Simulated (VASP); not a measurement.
# La2SnO (Cm) in VASP: single point with PBE

Aim: the single point of La2SnO with PBE.

Everything below comes from runs of VASP 6.6.1. Logs are shortened: lines on timing, memory, paths and dates and some standing lists are left out, and cuts for length are marked.

## (1) The cell of the first run

It takes space group Cm (No. 8, monoclinic). The conventional cell has a = 7.164 Å, b = 7.193 Å, c = 5.675 Å, α = 90.00°, β = 128.80°, γ = 90.00°. La (site symmetry 1) has 2 O at 2.54 Å and 2 Sn at 3.21 to 3.22 Å within 3.3 Å. Sn (site symmetry m) has 1 O at 2.57 Å and 8 La at 3.21 to 3.53 Å within 3.6 Å. O (site symmetry m) has 4 La at 2.54 Å and 1 Sn at 2.57 Å within 3.3 Å.

The cell was generated, and may not be a known phase.

## (2) Single point, PBE

INCAR

```
SYSTEM = La2SnO
PREC = Accurate
ENCUT = 600
EDIFF = 1E-6
ISMEAR = 0
SIGMA = 0.15
LREAL = .FALSE.
LASPH = .TRUE.
NELM = 200
ALGO = Normal
ISIF = 2
LWAVE = .FALSE.
LCHARG = .FALSE.
GGA = PE
NBANDS = 29
GGA_COMPAT = .FALSE.
LMAXMIX = 6
```

KPOINTS

```
regular mesh
0
G
  3 3 3
  0 0 0
```

POSCAR

```
La2SnO
1.0
    3.5548740358     -3.5964314747     -0.4410339588
    3.5548740358      3.5964314747     -0.4410339588
   -2.9841796071      0.0000000000      4.8269588605
La Sn O
2 1 1
Direct
    0.1007496753      0.5987732185      0.1266111739
    0.5987732185      0.1007496753      0.1266111739
    0.8760272449      0.8760272449      0.6795347809
    0.5863551613      0.5863551613      0.0991682912
```

Potentials or basis: VASP PAW PBE potentials, release 64 (La, Sn_d, O).

Command:

```console
$ cat potpaw_PBE.64/La/POTCAR potpaw_PBE.64/Sn_d/POTCAR potpaw_PBE.64/O/POTCAR > POTCAR
$ mpirun -np 1 vasp_std > vasp.out
```

OUTCAR:

```text
SYSTEM = La2SnO
   PREC = Accurate
   ENCUT = 600
   EDIFF = 1E-6
   ISMEAR = 0
   LREAL = .FALSE.
   LASPH = .TRUE.
   NELM = 200
   ISIF = 2
   GGA = PE

 ion  position               nearest neighbor table
   1  0.101  0.599  0.127-   4 2.54   4 2.54   3 3.21   3 3.22   3 3.52   3 3.53   2 3.58   2 3.58
                             2 3.58   2 3.61
   2  0.599  0.101  0.127-   4 2.54   4 2.54   3 3.21   3 3.22   3 3.52   3 3.53   1 3.58   1 3.58
                             1 3.58   1 3.61
   3  0.876  0.876  0.680-   4 2.57   2 3.21   1 3.21   1 3.22   2 3.22   2 3.52   1 3.52   2 3.53
                             1 3.53
   4  0.586  0.586  0.099-   1 2.54   2 2.54   1 2.54   2 2.54   3 2.57

  LATTYP: Found a base centered monoclinic cell.
 ALAT       =     7.1642558199
 B/A-ratio  =     1.0039930357
 C/A-ratio  =     0.7921175236
 COS(beta)  =    -0.6265754559

  Lattice vectors:

 A1 = (   3.5548740358,  -3.5964314747,  -0.4410339588)
 A2 = (   3.5548740358,   3.5964314747,  -0.4410339588)
 A3 = (  -2.9841796071,   0.0000000000,   4.8269588605)

Analysis of symmetry for initial positions (statically):
=====================================================================
 Subroutine PRICEL returns:
 Original cell was already a primitive cell.

 Routine SETGRP: Setting up the symmetry group for a
 base centered monoclinic supercell.

 Subroutine GETGRP returns: Found  2 space group operations
 (whereof  2 operations were pure point group operations)
 out of a pool of  4 trial point group operations.

The static configuration has the point symmetry C_1h.

Analysis of symmetry for dynamics (positions and initial velocities):
=====================================================================
 Subroutine PRICEL returns:
 Original cell was already a primitive cell.

 Routine SETGRP: Setting up the symmetry group for a
 base centered monoclinic supercell.

 Subroutine GETGRP returns: Found  2 space group operations
 (whereof  2 operations were pure point group operations)
 out of a pool of  4 trial point group operations.

The dynamic configuration has the point symmetry C_1h.

 Subroutine INISYM returns: Found  2 space group operations
 (whereof  2 operations are pure point group operations),
 and found     1 'primitive' translations

----------------------------------------------------------------------------------------

                                     Primitive cell

  volume of cell :     113.9573

  direct lattice vectors                    reciprocal lattice vectors
     3.554874036 -3.596431475 -0.441033959     0.152336253 -0.139026700  0.094179120
     3.554874036  3.596431475 -0.441033959     0.152336253  0.139026700  0.094179120
    -2.984179607  0.000000000  4.826958860     0.027837594  0.000000000  0.224379866

  length of vectors
     5.076018096  5.076018096  5.674932578     0.226725526  0.226725526  0.226100101

  position of ions in fractional coordinates (direct lattice)
     0.100749675  0.598773218  0.126611174
     0.598773218  0.100749675  0.126611174
     0.876027245  0.876027245  0.679534781
     0.586355161  0.586355161  0.099168291

  ion indices of the primitive-cell ions
   primitive index   ion index
                 1           1
                 2           2
                 3           3
                 4           4

----------------------------------------------------------------------------------------

 KPOINTS: regular mesh

Automatic generation of k-mesh.
 Grid dimensions read from file:
 generate k-points for:    3    3    3

 Generating k-lattice:

  Cartesian coordinates                     Fractional coordinates (reciprocal lattice)
     0.050778751 -0.046342233  0.031393040     0.333333333  0.000000000  0.000000000
     0.050778751  0.046342233  0.031393040     0.000000000  0.333333333  0.000000000
     0.009279198  0.000000000  0.074793289     0.000000000  0.000000000  0.333333333

  Length of vectors
     0.075575175  0.075575175  0.075366700

  Shift w.r.t. Gamma in fractional coordinates (k-lattice)
     0.000000000  0.000000000  0.000000000

 Subroutine IBZKPT returns following result:
 ===========================================

 Found     10 irreducible k-points:

 Following reciprocal coordinates:
            Coordinates               Weight
  0.000000  0.000000  0.000000      1.000000
  0.333333  0.000000  0.000000      4.000000
  0.333333  0.333333  0.000000      2.000000
 -0.333333  0.333333  0.000000      2.000000
 -0.000000 -0.000000  0.333333      2.000000
  0.333333  0.000000  0.333333      4.000000
 -0.333333 -0.000000  0.333333      4.000000
  0.333333  0.333333  0.333333      2.000000
 -0.333333  0.333333  0.333333      4.000000
 -0.333333 -0.333333  0.333333      2.000000
   k-points           NKPTS =     10   k-points in BZ     NKDIM =     10   number of bands    NBANDS=     29
   number of dos      NEDOS =    301   number of ions     NIONS =      4
   total plane-waves  NPLWV =  84672
   dimension x,y,z NGX =    42 NGY =   42 NGZ =   48
   dimension x,y,z NGXF=    84 NGYF=   84 NGZF=   96
   ions per type =               2   1   1
   NGX,Y,Z   is equivalent  to a cutoff of  13.76, 13.76, 14.06 a.u.
   NGXF,Y,Z  is equivalent  to a cutoff of  27.51, 27.51, 28.12 a.u.
 SYSTEM =  La2SnO
   PREC   = accura    normal or accurate (medium, high low for compatibility)
   ISTART =      0    job   : 0-new  1-cont  2-samecut
   ICHARG =      2    charge: 1-file 2-atom 10-const
   ISPIN  =      1    spin polarized calculation?
   LNONCOLLINEAR =      F non collinear calculations
   LSORBIT =      F    spin-orbit coupling
   LASPH  =      T    aspherical Exc in radial PAW
   ENCUT  =  600.0 eV  44.10 Ry    6.64 a.u.  10.14 10.14 11.33*2*pi/ulx,y,z
   NELM   =    200;   NELMIN=  2; NELMDL= -5     # of ELM steps
   EDIFF  = 0.1E-05   stopping-criterion for ELM
   LREAL  =      F    real-space projection
   EDIFFG = 0.1E-04   stopping-criterion for IOM
   NSW    =      0    number of steps for IOM
   IBRION =     -1    ionic relax: 0-MD 1-quasi-New 2-CG
   NFREE  =      0    steps in history (QN), initial steepest desc. (CG)
   ISIF   =      2    stress and relaxation
   ISYM   =      2    0-nonsym 1-usesym 2-fastsym
   POTIM  = 0.5000    time-step for ionic-motion
   TEBEG  =    0.0;   TEEND  =   0.0 temperature during run
   PSTRESS=    0.0 pullay stress
   NELECT =      42.0000    total number of electrons
   NUPDOWN=      -1.0000    fix difference up-down
   EMIN   =  10.00;   EMAX   =-10.00  energy-range for DOS
   EFERMI =   0.00;   METHOD = LEGACY
   ISMEAR =     0;   SIGMA  =   0.15  broadening in eV -4-tet -1-fermi 0-gaus
   EFERMI_NEDOS =   21; number of points for ismear=-14 and -15
   IALGO  =     38    algorithm
   IMIX   =      4    mixing-type and parameters
     AMIX     =   0.40;   BMIX     =  1.00
     AMIX_MAG =   1.60;   BMIX_MAG =  1.00
  volume/ion in A,a.u.               =      28.49       192.26
  Fermi-wavevector in a.u.,A,eV,Ry     =   1.173754  2.218074 18.744737  1.377699
  Thomas-Fermi vector in A             =   2.310162
   LORBIT       =      0    0 simple, 1 ext, 2 COOP (PROOUT), +10 PAW based schemes
   GGA     = PE    functional components
   LHFCALC =     F    Hartree Fock is set to
   AEXX    =    0.0000 exact exchange contribution
   IVDW    =     0    specifies the selected vdW correction
   LEPSILON=     F    determine dielectric tensor
   LRPA    =     F    only Hartree local field effects (RPA)
 non-spin polarized calculation
 Gauss-broadening in eV      SIGMA  =   0.15
  energy-cutoff  :      600.00
  volume of cell :      113.96
 maximum number of plane-waves:      3819
 NGX is ok and might be reduce to    42
   NGX = 21   NGY = 21   NGZ = 23

 number of electron      42.0000002 magnetization

 Free energy of the ion-electron system (eV)
  ---------------------------------------------------
  ext. energy  EPLUGINS =         0.00000000
  ---------------------------------------------------
  free energy    TOTEN  =       -24.36905262 eV

  energy without entropy =      -24.34464826  energy(sigma->0) =      -24.35685044

 E-fermi :   6.8999     XC(G=0):  -9.4593

 val. band max:        6.8755107103   @ k =   0.3333   0.3333   0.3333
 cond. band min:       7.4331762612   @ k =   0.3333   0.0000   0.0000
 fundamental gap:      0.5576655509
 Fermi energy:         6.8999081088

 k-point     1 :       0.0000    0.0000    0.0000
  band No.  band energies     occupation
      1     -25.9654      2.00000
      2     -25.7262      2.00000
      3     -13.7050      2.00000
      4     -13.7048      2.00000
      5     -13.6963      2.00000
      6     -13.5940      2.00000
[... 21 lines left out ...]
     28       9.0075      0.00000
     29       9.0334      0.00000

 k-point     2 :       0.3333    0.0000    0.0000
  band No.  band energies     occupation
      1     -25.9038      2.00000
      2     -25.7841      2.00000
      3     -13.7026      2.00000
      4     -13.7006      2.00000
      5     -13.6939      2.00000
      6     -13.5872      2.00000
[... 21 lines left out ...]
     28       8.9391      0.00000
     29       9.0243      0.00000

 k-point     3 :       0.3333    0.3333    0.0000
  band No.  band energies     occupation
      1     -25.8660      2.00000
      2     -25.8157      2.00000
      3     -13.7116      2.00000
      4     -13.6945      2.00000
      5     -13.6895      2.00000
      6     -13.5833      2.00000
[... 21 lines left out ...]
     28       8.7903      0.00000
     29       8.9588      0.00000

 k-point     4 :      -0.3333    0.3333    0.0000
  band No.  band energies     occupation
      1     -25.8757      2.00000
      2     -25.8063      2.00000
      3     -13.7107      2.00000
      4     -13.6994      2.00000
      5     -13.6873      2.00000
      6     -13.5860      2.00000
[... 149 lines left out ...]
     28       8.7846      0.00000
     29       8.8962      0.00000

 k-point     9 :      -0.3333    0.3333    0.3333
  band No.  band energies     occupation
      1     -25.8694      2.00000
      2     -25.8122      2.00000
      3     -13.7115      2.00000
      4     -13.6943      2.00000
      5     -13.6895      2.00000
      6     -13.5834      2.00000
[... 21 lines left out ...]
     28       8.7857      0.00000
     29       8.9165      0.00000

 k-point    10 :      -0.3333   -0.3333    0.3333
  band No.  band energies     occupation
      1     -25.8722      2.00000
      2     -25.8098      2.00000
      3     -13.7107      2.00000
      4     -13.6993      2.00000
      5     -13.6874      2.00000
      6     -13.5861      2.00000
[... 21 lines left out ...]
     28       8.8058      0.00000
     29       8.8672      0.00000

------------------------ aborting loop because EDIFF is reached ----------------------------------------

  FORCE on cell =-STRESS in cart. coord.  units (eV):
  Direction    XX          YY          ZZ          XY          YZ          ZX
  --------------------------------------------------------------------------------------
  -------------------------------------------------------------------------------------
  Total       -0.1646803     -0.3460628     -0.0907677      0.0000000      0.0000000     -0.0651718
  in kB       -2.3153156     -4.8654541     -1.2761444      0.0000000      0.0000000     -0.9162797
  external PRESSURE =      -2.8189714 kB  Pullay stress =       0.0000000 kB

 VOLUME and BASIS-vectors are now :
 -----------------------------------------------------------------------------
  energy-cutoff  :      600.00
  volume of cell :      113.96
      direct lattice vectors                 reciprocal lattice vectors
     3.554874036 -3.596431475 -0.441033959     0.152336253 -0.139026700  0.094179120
     3.554874036  3.596431475 -0.441033959     0.152336253  0.139026700  0.094179120
    -2.984179607  0.000000000  4.826958860     0.027837594  0.000000000  0.224379866

 POSITION                                       TOTAL-FORCE (eV/Angst)
 -----------------------------------------------------------------------------------
      2.10889      1.79111      0.30263        -0.001651      0.031942     -0.001376
      2.10889     -1.79111      0.30263        -0.001651     -0.031942     -0.001376
      4.20048      0.00000      2.50737         0.017792      0.000000      0.010871
      3.87290      0.00000     -0.03852        -0.014491      0.000000     -0.008119
 -----------------------------------------------------------------------------------
    total drift:                                0.000112      0.000000      0.000195

  FREE ENERGIE OF THE ION-ELECTRON SYSTEM (eV)
  ---------------------------------------------------
  free  energy   TOTEN  =       -24.3690526238 eV

  energy  without entropy=      -24.3446482587  energy(sigma->0) =      -24.35685044
```

Wall time 68 s (1 thread of Intel Xeon 8481C, shared host); peak memory 0.31 GiB.

Results:

```
Free energy            : -24.3691 eV
Pressure               : -0.3 GPa
Largest force          : 0.032 eV/Å
Band gap on the k mesh : zero (bands 21 and 22 overlap by 0.50 eV)
```

Forces in eV/Å, atoms in the order of the input:
```
La  -0.002  0.032 -0.001
La  -0.002 -0.032 -0.001
Sn   0.018  0.000  0.011
O   -0.014  0.000 -0.008
```

Caveat: the k points lie up to 0.47 Å⁻¹ apart; spin-orbit coupling is left out, which moves the levels of the heavy elements.

The gap in the log of VASP goes by the Fermi energy; the results here count the filled bands.